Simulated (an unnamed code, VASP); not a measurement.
# Two plane-wave programs on SiC

```
CELL_PARAMETERS angstrom
3.11786 0.00000 0.00000
-1.55893 2.70014 0.00000
0.00000 0.00000 21.93562
ATOMIC_POSITIONS crystal
Si 0.66667 0.33333 0.67287
C 0.00000 0.00000 0.67367
```

Alike in both runs: task single point; functional PBE; dispersion D4; k mesh 12 × 12 × 1; occupations gaussian, width 0.04 eV; no spin polarisation.

|  | VASP | unnamed code |
| --- | --- | --- |
| version | VASP 6.6.1 | unnamed code |
| potentials or method | VASP PAW PBE potentials, release 64 (Si, C) | scalar-relativistic, plane waves, PAW |
| plane-wave cutoff (eV) | 520 | 420 |
| valence electrons in the cell | 8 | 8 |

|  | VASP | unnamed code | unnamed code less VASP |
| --- | --- | --- | --- |
| gap on the k mesh at the Fermi level (eV) | 2.48 | 2.49 | +0.008 |
| least direct gap on the mesh (eV) | 2.48 | 2.49 | +0.008 |
| rms of the force components (eV/Å) | 0.058 | 0.057 | -0.0006 |

Atom by atom the forces differ by 0.001 eV/Å (rms over components). The unnamed code's warnings: dispersion switch in reach, xc potential rough in thin density.

Cost of the runs:

- unnamed code: 3.7 s of wall time on 2 threads of an Intel Xeon Platinum 8375C (Ice Lake), started by `dft run input.yaml --threads 2 --pin off --max-ram 5120MiB --backend cpu --events-out ev --progress --plain --runs-dir out`.

Each run was timed once on a shared host, so it is rough. A time includes anything else that the run computed. The unnamed code was a development build.
